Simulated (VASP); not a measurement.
# Ir (P6_3/mmc) in VASP: single point with PBEsol

Aim: the single point of Ir with PBEsol.

All numbers are computed with VASP 6.6.1; they aren't measurements. Logs are shortened: lines on timing, memory, paths and dates and some standing lists are left out, and cuts for length are marked.

## Step 1: The cell of the first run

It takes space group P6_3/mmc (No. 194, hexagonal). Conventional cell: a = 3.927 Å, b = 3.927 Å, c = 6.281 Å, α = 90.00°, β = 90.00°, γ = 120.00°. Within 3.2 Å of Ir (site symmetry 3m) lie 4 Ir at 2.39 Å.

## Step 2: Single point, PBEsol

INCAR

```
  PREC = Accurate
  ENCUT = 520
  EDIFF = 1E-7
  ISMEAR = 0
  SIGMA = 0.1
  LREAL = F
  LASPH = T
  NELM = 100
  ALGO = Normal
  ISIF = 2
  LWAVE = F
  LCHARG = T
  GGA = PS
  LELF = T
  LVHAR = T
  NBANDS = 26
```

KPOINTS

```
regular mesh
0
Gamma
  12 12 8
```

POSCAR

```
Ir
1.0
    3.9269507012      0.0000000000      0.0000000000
   -1.9634753506      3.4008390667      0.0000000000
    0.0000000000      0.0000000000      6.2811167104
Ir
4
Direct
    0.6666666667      0.3333333333      0.0599128850
    0.3333333333      0.6666666667      0.5599128850
    0.6666666667      0.3333333333      0.4400871150
    0.3333333333      0.6666666667      0.9400871150
```

Potentials or basis: VASP PAW PBE potentials, release 64 (Ir).

The run is started by

```
$ cat potpaw_PBE.64/Ir/POTCAR > POTCAR
$ mpirun -np 1 vasp_std > vasp.out
```

OUTCAR:

```text
PREC = Accurate
   ENCUT = 520
   EDIFF = 1E-7
   ISMEAR = 0
   LREAL = F
   LASPH = T
   NELM = 100
   ISIF = 2
   GGA = PS

 ion  position               nearest neighbor table
   1  0.667  0.333  0.060-   3 2.39   4 2.39   4 2.39   4 2.39
   2  0.333  0.667  0.560-   4 2.39   3 2.39   3 2.39   3 2.39
   3  0.667  0.333  0.440-   1 2.39   2 2.39   2 2.39   2 2.39
   4  0.333  0.667  0.940-   2 2.39   1 2.39   1 2.39   1 2.39

  LATTYP: Found a hexagonal cell.
 ALAT       =     3.9269507012
 C/A-ratio  =     1.5994895756

  Lattice vectors:

 A1 = (   3.9269507012,   0.0000000000,   0.0000000000)
 A2 = (  -1.9634753506,   3.4008390667,   0.0000000000)
 A3 = (   0.0000000000,   0.0000000000,   6.2811167104)

Analysis of symmetry for initial positions (statically):
=====================================================================
 Subroutine PRICEL returns:
 Original cell was already a primitive cell.

 Routine SETGRP: Setting up the symmetry group for a
 hexagonal supercell.

 Subroutine GETGRP returns: Found 24 space group operations
 (whereof 12 operations were pure point group operations)
 out of a pool of 24 trial point group operations.

The static configuration has the point symmetry D_3d.
 The point group associated with its full space group is D_6h.

Analysis of symmetry for dynamics (positions and initial velocities):
=====================================================================
 Subroutine PRICEL returns:
 Original cell was already a primitive cell.

 Routine SETGRP: Setting up the symmetry group for a
 hexagonal supercell.

 Subroutine GETGRP returns: Found 24 space group operations
 (whereof 12 operations were pure point group operations)
 out of a pool of 24 trial point group operations.

The dynamic configuration has the point symmetry D_3d.
 The point group associated with its full space group is D_6h.

 Subroutine INISYM returns: Found 24 space group operations
 (whereof 12 operations are pure point group operations),
 and found     1 'primitive' translations

----------------------------------------------------------------------------------------

                                     Primitive cell

  volume of cell :      83.8839

  direct lattice vectors                    reciprocal lattice vectors
     3.926950701  0.000000000  0.000000000     0.254650510  0.147022541  0.000000000
    -1.963475351  3.400839067  0.000000000     0.000000000  0.294045081  0.000000000
[... 83 lines left out ...]
   ISPIN  =      1    spin polarized calculation?
   LNONCOLLINEAR =      F non collinear calculations
   LSORBIT =      F    spin-orbit coupling
   LASPH  =      T    aspherical Exc in radial PAW
   ENCUT  =  520.0 eV  38.22 Ry    6.18 a.u.   7.30  7.30 11.68*2*pi/ulx,y,z
   NELM   =    100;   NELMIN=  2; NELMDL= -5     # of ELM steps
   EDIFF  = 0.1E-06   stopping-criterion for ELM
   LREAL  =      F    real-space projection
   EDIFFG = 0.1E-05   stopping-criterion for IOM
   NSW    =      0    number of steps for IOM
   IBRION =     -1    ionic relax: 0-MD 1-quasi-New 2-CG
   NFREE  =      0    steps in history (QN), initial steepest desc. (CG)
   ISIF   =      2    stress and relaxation
   ISYM   =      2    0-nonsym 1-usesym 2-fastsym
   POTIM  = 0.5000    time-step for ionic-motion
   TEBEG  =    0.0;   TEEND  =   0.0 temperature during run
   PSTRESS=    0.0 pullay stress
   NELECT =      36.0000    total number of electrons
   NUPDOWN=      -1.0000    fix difference up-down
   EMIN   =  10.00;   EMAX   =-10.00  energy-range for DOS
   EFERMI =   0.00;   METHOD = LEGACY
   ISMEAR =     0;   SIGMA  =   0.10  broadening in eV -4-tet -1-fermi 0-gaus
   EFERMI_NEDOS =   21; number of points for ismear=-14 and -15
   IALGO  =     38    algorithm
   IMIX   =      4    mixing-type and parameters
     AMIX     =   0.40;   BMIX     =  1.00
     AMIX_MAG =   1.60;   BMIX_MAG =  1.00
  volume/ion in A,a.u.               =      20.97       141.52
  Fermi-wavevector in a.u.,A,eV,Ry     =   1.234856  2.333539 20.747096  1.524869
  Thomas-Fermi vector in A             =   2.369529
   LORBIT       =      0    0 simple, 1 ext, 2 COOP (PROOUT), +10 PAW based schemes
   GGA     = PS    functional components
   LHFCALC =     F    Hartree Fock is set to
   AEXX    =    0.0000 exact exchange contribution
   IVDW    =     0    specifies the selected vdW correction
   LEPSILON=     F    determine dielectric tensor
   LRPA    =     F    only Hartree local field effects (RPA)
 non-spin polarized calculation
 Gauss-broadening in eV      SIGMA  =   0.10
  energy-cutoff  :      520.00
  volume of cell :       83.88
 maximum number of plane-waves:      2297
 NGX is ok and might be reduce to    30
   NGX = 15   NGY = 15   NGZ = 23

 number of electron      35.9999998 magnetization

 Free energy of the ion-electron system (eV)
  ---------------------------------------------------
  ext. energy  EPLUGINS =         0.00000000
  ---------------------------------------------------
  free energy    TOTEN  =       -34.29124144 eV

  energy without entropy =      -34.26255939  energy(sigma->0) =      -34.27690042

 E-fermi :   5.3433     XC(G=0): -11.4648

 val. band max:        5.3402230380   @ k =   0.2500   0.0833   0.0000
 cond. band min:       5.3435649109   @ k =   0.1667   0.1667   0.2500
 fundamental gap:      0.0033418730
 Fermi energy:         5.3433190043

 k-point     1 :       0.0000    0.0000    0.0000
  band No.  band energies     occupation
      1      -2.8973      2.00000
      2      -0.6097      2.00000
      3      -0.2201      2.00000
      4      -0.2201      2.00000
      5       0.1306      2.00000
      6       0.1306      2.00000
[... 685 lines left out ...]
     25      10.2919      0.00000
     26      10.7892      0.00000

 [... further k-points ...]
[... 5 lines left out ...]
  --------------------------------------------------------------------------------------
  -------------------------------------------------------------------------------------
  Total       -0.1421834     -0.1421834     -0.1618812     -0.0000000      0.0000000      0.0000000
  in kB       -2.7156962     -2.7156962     -3.0919231     -0.0000000      0.0000000      0.0000000
  external PRESSURE =      -2.8411052 kB  Pullay stress =       0.0000000 kB

 VOLUME and BASIS-vectors are now :
 -----------------------------------------------------------------------------
  energy-cutoff  :      520.00
  volume of cell :       83.88
      direct lattice vectors                 reciprocal lattice vectors
     3.926950701  0.000000000  0.000000000     0.254650510  0.147022541  0.000000000
    -1.963475351  3.400839067  0.000000000     0.000000000  0.294045081  0.000000000
     0.000000000  0.000000000  6.281116710     0.000000000  0.000000000  0.159207359

 POSITION                                       TOTAL-FORCE (eV/Angst)
 -----------------------------------------------------------------------------------
      1.96348      1.13361      0.37632         0.000000     -0.000000      0.006327
     -0.00000      2.26723      3.51688        -0.000000      0.000000      0.006327
      1.96348      1.13361      2.76424         0.000000     -0.000000     -0.006327
     -0.00000      2.26723      5.90480         0.000000      0.000000     -0.006327
 -----------------------------------------------------------------------------------
    total drift:                               -0.000000      0.000000     -0.000000

  FREE ENERGIE OF THE ION-ELECTRON SYSTEM (eV)
  ---------------------------------------------------
  free  energy   TOTEN  =       -34.2912414387 eV

  energy  without entropy=      -34.2625593933  energy(sigma->0) =      -34.27690042
```

OSZICAR:

```text
N       E                     dE             d eps       ncg     rms          rms(c)
DAV:   1     0.338351024874E+03    0.33835E+03   -0.15736E+04  4940   0.131E+03
DAV:   2    -0.146852000639E+02   -0.35304E+03   -0.32924E+03  4954   0.384E+02
DAV:   3    -0.356646717597E+02   -0.20979E+02   -0.19854E+02  6376   0.949E+01
DAV:   4    -0.363899507670E+02   -0.72528E+00   -0.71483E+00  5676   0.183E+01
DAV:   5    -0.364024200730E+02   -0.12469E-01   -0.12459E-01  5630   0.223E+00    0.224E+01
DAV:   6    -0.345591635543E+02    0.18433E+01   -0.43385E+00  6098   0.180E+01    0.874E+00
DAV:   7    -0.343263483039E+02    0.23282E+00   -0.50467E-01  6698   0.557E+00    0.291E+00
DAV:   8    -0.342934604454E+02    0.32888E-01   -0.63658E-02  5042   0.167E+00    0.845E-01
DAV:   9    -0.342911974893E+02    0.22630E-02   -0.31671E-03  5130   0.361E-01    0.647E-02
DAV:  10    -0.342912365654E+02   -0.39076E-04   -0.74715E-05  5966   0.531E-02    0.213E-02
DAV:  11    -0.342912416833E+02   -0.51179E-05   -0.76963E-06  5330   0.224E-02    0.381E-03
DAV:  12    -0.342912414890E+02    0.19428E-06   -0.27774E-07  5140   0.301E-03    0.146E-03
DAV:  13    -0.342912414387E+02    0.50351E-07   -0.25195E-08  2670   0.144E-03
   1 F= -.34291241E+02 E0= -.34276900E+02  d E =-.286820E-01
```

Run time: 2.8 min. Hardware: 1 thread of Intel Xeon 6975P-C, shared host; peak memory 0.3 GiB.

What came out:

```yaml
Free_energy: -34.2912 eV
Pressure: -0.3 GPa
Largest_force: 0.006 eV/Å
Band_gap_on_the_k_mesh: zero (band 18 reaches 5.59 eV, above the bottom of band 19 at 5.11 eV)
```

Forces in eV/Å, atoms in the order of the input:
```
Ir   0.000  0.000  0.006
Ir   0.000  0.000  0.006
Ir   0.000  0.000 -0.006
Ir   0.000  0.000 -0.006
```

Caveat: the PAW data sets were made with another functional, which shifts forces and pressure a little; spin-orbit coupling is left out, which moves the levels of the heavy elements.
